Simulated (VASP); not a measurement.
# NiMoIrPdW (P3m1) in VASP: notebook, part 2 of 2

VASP 6.6.1. The steps go on from the part before.

### Step 4. Single point, PBE+D3(BJ), collinear spin, ferromagnetic start

This run uses another cell than the first one, of 14.22 Å³/atom.

Contents of INCAR:

```
SYSTEM = NiMoIrPdW
PREC = Accurate
ENCUT = 520
EDIFF = 1E-7
ISMEAR = -1
SIGMA = 0.05
LREAL = .FALSE.
LASPH = .TRUE.
NELM = 150
ALGO = Normal
ISIF = 2
LWAVE = .FALSE.
LCHARG = .FALSE.
ISPIN = 2
MAGMOM = 1 1 0 0.6 0
LORBIT = 11
LMAXMIX = 4
GGA = PE
IVDW = 12
NBANDS = 40
```

Contents of KPOINTS:

```
regular mesh
0
G
  7 7 2
  0 0 0
```

Contents of POSCAR:

```
NiMoIrPdW
1.0
    2.7463283271      0.0000000000      0.0000000000
   -1.3731641636      2.3783900984      0.0000000000
    0.0000000000      0.0000000000     10.8814362341
Ni Mo Pd Ir W
1 1 1 1 1
Direct
    0.3333333333      0.6666666667      0.5973667587
    0.0000000000      0.0000000000      0.4126475101
    0.6666666667      0.3333333333      0.7937255894
    0.6666666667      0.3333333333      0.2002631995
    0.3333333333      0.6666666667      0.9959969423
```

Potentials or basis: VASP PAW PBE potentials, release 64 (Ni, Mo_sv, Pd, Ir, W_sv).

Run with:

```
$ cat potpaw_PBE.64/Ni/POTCAR potpaw_PBE.64/Mo_sv/POTCAR potpaw_PBE.64/Pd/POTCAR potpaw_PBE.64/Ir/POTCAR potpaw_PBE.64/W_sv/POTCAR > POTCAR
$ mpirun -np 1 vasp_std > vasp.out
```

OUTCAR:

```text
SYSTEM = NiMoIrPdW
   PREC = Accurate
   ENCUT = 520
   EDIFF = 1E-7
   ISMEAR = -1
   LREAL = .FALSE.
   LASPH = .TRUE.
   NELM = 150
   ISIF = 2
   ISPIN = 2
   LORBIT = 11
   GGA = PE
   IVDW = 12
 IVDW          = 12

 ion  position               nearest neighbor table
   1  0.333  0.667  0.597-   2 2.56   2 2.56   2 2.56   3 2.66   3 2.66   3 2.66
   2  0.000  0.000  0.413-   1 2.56   1 2.56   1 2.56   4 2.80   4 2.80   4 2.80
   3  0.667  0.333  0.794-   1 2.66   1 2.66   1 2.66   5 2.71   5 2.71   5 2.71
   4  0.667  0.333  0.200-   5 2.73   5 2.73   5 2.73   2 2.80   2 2.80   2 2.80
   5  0.333  0.667  0.996-   3 2.71   3 2.71   3 2.71   4 2.73   4 2.73   4 2.73

  LATTYP: Found a hexagonal cell.
 ALAT       =     2.7463283271
 C/A-ratio  =     3.9621760176

  Lattice vectors:

 A1 = (   2.7463283271,   0.0000000000,   0.0000000000)
 A2 = (  -1.3731641636,   2.3783900984,   0.0000000000)
 A3 = (   0.0000000000,   0.0000000000,  10.8814362341)

Analysis of symmetry for initial positions (statically):
=====================================================================
 Subroutine PRICEL returns:
 Original cell was already a primitive cell.

 Routine SETGRP: Setting up the symmetry group for a
 hexagonal supercell.

 Subroutine GETGRP returns: Found  6 space group operations
 (whereof  6 operations were pure point group operations)
 out of a pool of 24 trial point group operations.

The static configuration has the point symmetry C_3v.

Analysis of symmetry for dynamics (positions and initial velocities):
=====================================================================
 Subroutine PRICEL returns:
 Original cell was already a primitive cell.

 Routine SETGRP: Setting up the symmetry group for a
 hexagonal supercell.

 Subroutine GETGRP returns: Found  6 space group operations
 (whereof  6 operations were pure point group operations)
 out of a pool of 24 trial point group operations.

The dynamic configuration has the point symmetry C_3v.

[... 160 lines left out ...]
 fundamental gap:      0.0295363769
 Fermi energy:        10.9476881241

 spin component 1

 k-point     1 :       0.0000    0.0000    0.0000
  band No.  band energies     occupation
      1     -63.1848      1.00000
      2     -50.1600      1.00000
      3     -27.6106      1.00000
      4     -26.7197      1.00000
      5     -26.7197      1.00000
      6     -24.3446      1.00000
[... 677 lines left out ...]
     39      19.0220      0.00000
     40      19.2010      0.00000
 Fermi energy:        10.9476881241

 spin component 2

 k-point     1 :       0.0000    0.0000    0.0000
  band No.  band energies     occupation
      1     -63.1848      1.00000
      2     -50.1599      1.00000
      3     -27.6106      1.00000
      4     -26.7197      1.00000
      5     -26.7197      1.00000
      6     -24.3446      1.00000
[... 677 lines left out ...]
     39      19.0220      0.00000
     40      19.2010      0.00000

------------------------ aborting loop because EDIFF is reached ----------------------------------------

 Edisp (eV)   -3.29197

 E8    (eV) :    -1.5401

  FORCE on cell =-STRESS in cart. coord.  units (eV):
  Direction    XX          YY          ZZ          XY          YZ          ZX
  --------------------------------------------------------------------------------------
  -------------------------------------------------------------------------------------
  Total       0.18862     0.18862     0.12108    -0.00000     0.00000     0.00000
  in kB       4.25175     4.25175     2.72942    -0.00000     0.00000     0.00000
  external pressure =        3.74 kB  Pullay stress =        0.00 kB

 VOLUME and BASIS-vectors are now :
 -----------------------------------------------------------------------------
  energy-cutoff  :      520.00
  volume of cell :       71.08
      direct lattice vectors                 reciprocal lattice vectors
     2.746328327  0.000000000  0.000000000     0.364122523  0.210226237  0.000000000
    -1.373164164  2.378390098  0.000000000     0.000000000  0.420452474  0.000000000
     0.000000000  0.000000000 10.881436234     0.000000000  0.000000000  0.091899633

 POSITION                                       TOTAL-FORCE (eV/Angst)
 -----------------------------------------------------------------------------------
     -0.00000      1.58559      6.50021        -0.000000     -0.000000      0.013010
      0.00000      0.00000      4.49020         0.000000      0.000000      0.000455
      1.37316      0.79280      8.63687         0.000000     -0.000000     -0.020322
      1.37316      0.79280      2.17915         0.000000     -0.000000      0.029851
     -0.00000      1.58559     10.83788         0.000000      0.000000     -0.022994
 -----------------------------------------------------------------------------------
    total drift:                               -0.000001      0.000001     -0.000256

  FREE ENERGIE OF THE ION-ELECTRON SYSTEM (eV)
  ---------------------------------------------------
  free  energy   TOTEN  =       -46.6366204405 eV

  energy  without entropy=      -46.5950125036  energy(sigma->0) =      -46.61581647

 total charge

# of ion       s       p       d       tot
------------------------------------------
    1        0.481   0.427   8.326   9.234
    2        2.386   6.196   3.934  12.516
    3        0.550   0.596   8.505   9.652
    4        0.701   0.748   6.992   8.442
    5        2.418   6.327   3.378  12.122
--------------------------------------------------
tot          6.537  14.294  31.136  51.966

 magnetization (x)

# of ion       s       p       d       tot
------------------------------------------
    1       -0.000   0.000  -0.000  -0.000
    2        0.000   0.000   0.000   0.000
    3       -0.000  -0.000  -0.000  -0.000
    4        0.000   0.000   0.000   0.000
    5       -0.000  -0.000  -0.000  -0.000
--------------------------------------------------
tot          0.000   0.000   0.000   0.000
```

It took 1.7 min on 1 thread of Intel Xeon 6975P-C (Granite Rapids), shared host; peak memory 0.27 GiB.

What came out:

- Free energy: -46.6366 eV
- Pressure: 0.4 GPa
- Largest force: 0.030 eV/Å
- Net moment: 0.00 μB per cell
- Valence electrons inside the program's atomic spheres: Ni 9.23; Mo 12.52; Pd 9.65; Ir 8.44; W 12.12
- Dispersion energy per atom: -0.658 eV

Forces on the atoms (eV/Å):
```
Ni   0.000  0.000  0.013
Mo   0.000  0.000  0.000
Pd   0.000  0.000 -0.020
Ir   0.000  0.000  0.030
W    0.000  0.000 -0.023
```

Caveat: the k points lie up to 0.38 Å⁻¹ apart; the moments typed at the start vanished in this run; spin-orbit coupling is left out, which moves the levels of the heavy elements.

### Step 5. Single point, r2SCAN+rVV10, collinear spin, ferromagnetic start

This run uses another cell than the first one, of 14.18 Å³/atom.

Contents of POSCAR:

```
NiMoIrPdW
1.0
    2.7376189749      0.0000000000      0.0000000000
   -1.3688094874      2.3708475781      0.0000000000
    0.0000000000      0.0000000000     10.9270534403
Ni Mo Pd Ir W
1 1 1 1 1
Direct
    0.3333333333      0.6666666667      0.5979124800
    0.0000000000      0.0000000000      0.4114559971
    0.6666666667      0.3333333333      0.7937060744
    0.6666666667      0.3333333333      0.2001758993
    0.3333333333      0.6666666667      0.9967495491
```

Contents of INCAR.step1:

```
SYSTEM = NiMoIrPdW
PREC     = Accurate       ! precision mode
ENCUT    = 520            ! plane-wave cutoff, eV
ISMEAR   = -1             ! smearing method
SIGMA    = 0.05           ! smearing width, eV
LREAL    = .False.        ! projectors in reciprocal space
LASPH    = .True.         ! aspherical terms in the spheres
NELM     = 150            ! most SCF steps
ISPIN    = 2              ! spin polarisation
MAGMOM   = 1 1 0 0.6 0    ! initial moments
LMAXMIX  = 4              ! l up to which the mixer works
NBANDS   = 40             ! bands
GGA      = PE             ! functional
ALGO     = Normal         ! electronic algorithm
EDIFF    = 1E-4           ! SCF threshold, eV
LWAVE    = .True.         ! write WAVECAR
LCHARG   = .False.        ! write CHGCAR
```

Contents of INCAR.step2:

```
SYSTEM = NiMoIrPdW
PREC     = Accurate       ! precision mode
ENCUT    = 520            ! plane-wave cutoff, eV
EDIFF    = 1E-7           ! SCF threshold, eV
ISMEAR   = -1             ! smearing method
SIGMA    = 0.05           ! smearing width, eV
LREAL    = .False.        ! projectors in reciprocal space
LASPH    = .True.         ! aspherical terms in the spheres
NELM     = 150            ! most SCF steps
ALGO     = Normal         ! electronic algorithm
ISIF     = 2              ! what is computed and relaxed
LWAVE    = .False.        ! write WAVECAR
LCHARG   = .False.        ! write CHGCAR
ISPIN    = 2              ! spin polarisation
MAGMOM   = 1 1 0 0.6 0    ! initial moments
LORBIT   = 11             ! projections on sites
LMAXMIX  = 4              ! l up to which the mixer works
METAGGA  = R2SCAN         ! meta-GGA
LMIXTAU  = .True.       
LUSE_VDW = .True.       
IVDW_NL  = 2            
BPARAM   = 11.95        
CPARAM   = 0.0093       
NBANDS   = 40             ! bands
ISTART   = 1
```

Contents of KPOINTS:

```
regular mesh
0
Gamma
  8 8 2
  0 0 0
```

Run with:

```
$ cat potpaw_PBE.64/Ni/POTCAR potpaw_PBE.64/Mo_sv/POTCAR potpaw_PBE.64/Pd/POTCAR potpaw_PBE.64/Ir/POTCAR potpaw_PBE.64/W_sv/POTCAR > POTCAR
$ cp INCAR.step1 INCAR
$ mpirun -np 1 vasp_std > vasp.out
$ cp INCAR.step2 INCAR
$ mpirun -np 1 vasp_std > vasp.out
```

It took 6.2 min on 1 thread of Intel Xeon 6975P-C (Granite Rapids), shared host; peak memory 0.44 GiB.

The run converged. Its results:

* Free energy: -163.3518 eV
* Pressure: 1.9 GPa
* Largest force: 0.055 eV/Å
* Net moment: 0.00 μB per cell
* Valence electrons inside the program's atomic spheres: Ni 9.27; Mo 12.48; Pd 9.68; Ir 8.47; W 12.11

Forces on the atoms (eV/Å):
```
Ni   0.000  0.000  0.016
Mo   0.000  0.000  0.046
Pd   0.000  0.000 -0.055
Ir   0.000  0.000  0.045
W    0.000  0.000 -0.052
```

Stress tensor (GPa, compression positive):
```
1.84 0.00 0.00
0.00 1.84 0.00
0.00 0.00 2.03
```

Levels at points of the mesh, in eV from the Fermi level:
Spin up:
| k point | band 25 | band 26 | band 27 | band 28 | band 29 | band 30 | band 31 | band 32 |
| --- | --- | --- | --- | --- | --- | --- | --- | --- |
| (0.00, 0.00, 0.00) | -1.60 | -1.60 | -1.12 | -1.12 | -1.08 | -0.36 | -0.36 | -0.20 |
| (0.50, 0.00, 0.00) | -0.44 | -0.43 | -0.23 | 0.65 | 1.09 | 1.48 | 1.76 | 2.44 |
| (0.00, 0.00, 0.50) | -1.64 | -1.52 | -1.52 | -1.37 | -1.37 | -0.24 | -0.24 | 0.34 |
| (0.50, 0.00, 0.50) | -0.58 | -0.44 | -0.33 | 0.68 | 1.09 | 1.67 | 2.30 | 2.56 |
Spin down:
```csv
k point,band 25,band 26,band 27,band 28,band 29,band 30,band 31,band 32
"(0.00, 0.00, 0.00)",-1.60,-1.60,-1.12,-1.12,-1.08,-0.36,-0.36,-0.20
"(0.50, 0.00, 0.00)",-0.44,-0.43,-0.23,0.65,1.09,1.48,1.76,2.44
"(0.00, 0.00, 0.50)",-1.64,-1.52,-1.52,-1.37,-1.37,-0.23,-0.23,0.34
"(0.50, 0.00, 0.50)",-0.58,-0.44,-0.33,0.68,1.09,1.67,2.30,2.56
```

Caveat: the moments typed at the start vanished in this run; the PAW data sets were made with another functional, which shifts forces and pressure a little; spin-orbit coupling is left out, which moves the levels of the heavy elements.

### Step 6. The runs side by side

```csv
level,potentials or basis,cell,k mesh,gap on the mesh (eV),pressure (GPa),moment (μB),largest force (eV/Å)
PBE,"VASP PAW PBE potentials, release 64 (Ni, Mo_sv, Pd, Ir, W_sv)","a = 2.765, b = 2.765, c = 11.043 Å, angles 90.0, 90.0, 120.0°, 5 atoms, atomic positions A",8 × 8 × 2,none,0.3,0.00,0.02
LDA,"VASP PAW LDA potentials, release 64 (Ni, Mo_sv, Pd, Ir, W_sv)","a = 2.716, b = 2.716, c = 10.812 Å, angles 90.0, 90.0, 120.0°, 5 atoms, atomic positions B",8 × 8 × 2,none,1.4,0.00,0.06
PBE+D3(BJ),"VASP PAW PBE potentials, release 64 (Ni, Mo_sv, Pd, Ir, W_sv)","a = 2.746, b = 2.746, c = 10.881 Å, angles 90.0, 90.0, 120.0°, 5 atoms, atomic positions C",7 × 7 × 2,none,0.4,0.00,0.03
r2SCAN+rVV10,"VASP PAW PBE potentials, release 64 (Ni, Mo_sv, Pd, Ir, W_sv)","a = 2.738, b = 2.738, c = 10.927 Å, angles 90.0, 90.0, 120.0°, 5 atoms, atomic positions D",8 × 8 × 2,none,1.9,0.00,0.05
```

Alike in all rows: task single point; spin collinear, ferromagnetic start; cutoff (eV) 520; smearing fermi-dirac 0.05 eV.

Caveats: some runs use coarse meshes; the moments typed at the start vanished in this run; spin-orbit coupling is left out, which moves the levels of the heavy elements; the PAW data sets were made with another functional, which shifts forces and pressure a little (at least some runs).

Total energies depend on the potentials used, so only differences within one code and one set of settings carry meaning.

The gap in the log of VASP goes by the Fermi energy; the results here count the filled bands.